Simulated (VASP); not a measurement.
Here is a VASP 6.6.1 calculation.

The input INCAR:

```
SYSTEM = AlN
PREC     = Accurate       ! precision mode
ENCUT    = 600            ! plane-wave cutoff, eV
EDIFF    = 1E-6           ! SCF threshold, eV
ISMEAR   = -1             ! smearing method
SIGMA    = 0.01           ! smearing width, eV
LREAL    = .FALSE.        ! projectors in reciprocal space
LASPH    = .TRUE.         ! aspherical terms in the spheres
NELM     = 120            ! most SCF steps
ALGO     = Normal         ! electronic algorithm
ISIF     = 2              ! what is computed and relaxed
LWAVE    = .FALSE.        ! write WAVECAR
LCHARG   = .FALSE.        ! write CHGCAR
GGA      = PE             ! functional
NBANDS   = 46             ! bands
GGA_COMPAT= .FALSE.
```

Contents of KPOINTS:

```
Automatic mesh
0
Gamma
  1 1 2
  0.25 0.25 0.25
```

POSCAR

```
AlN
1.0
    6.2595139092      0.0000000618      0.0000000000
   -3.1297570081      5.4208980298      0.0000000000
    0.0000000000      0.0000000000      5.0174032950
Al N
8 8
Direct
    0.3335522861      0.1664662598      0.5000248652
    0.3335522861      0.6664662598      0.5000248652
    0.8335522861      0.1664662598      0.5000248652
    0.8335522861      0.6664662598      0.5000248652
    0.1664662598      0.3335522861      0.0000248652
    0.1664662598      0.8335522861      0.0000248652
    0.6664662598      0.3335522861      0.0000248652
    0.6664662598      0.8335522861      0.0000248652
    0.3319614870      0.1680199671      0.8799751348
    0.1680199671      0.3319614870      0.3799751348
    0.3319614870      0.6680199671      0.8799751348
    0.1680199671      0.8319614870      0.3799751348
    0.8319614870      0.1680199671      0.8799751348
    0.6680199671      0.3319614870      0.3799751348
    0.8319614870      0.6680199671      0.8799751348
    0.6680199671      0.8319614870      0.3799751348
```

Potentials or basis: VASP PAW PBE potentials, release 64 (Al, N).

Command:

```console
$ cat potpaw_PBE.64/Al/POTCAR potpaw_PBE.64/N/POTCAR > POTCAR
$ mpirun -np 1 vasp_std > vasp.out
```

Q: Predict the largest force.

A: 0.206 eV/Å.

Q: What does it give for the pressure?

A: -0.7 GPa.

Stress tensor (GPa, compression positive):
```
-1.79 -0.85  0.00
-0.85 -2.77  0.00
 0.00  0.00  2.35
```

Caveat: the k points lie up to 0.58 Å⁻¹ apart.

The PBE single point behind this (16 atoms in its input) took 1.9 min on one MPI rank of AMD EPYC (Zen 3). The host was shared with other jobs.
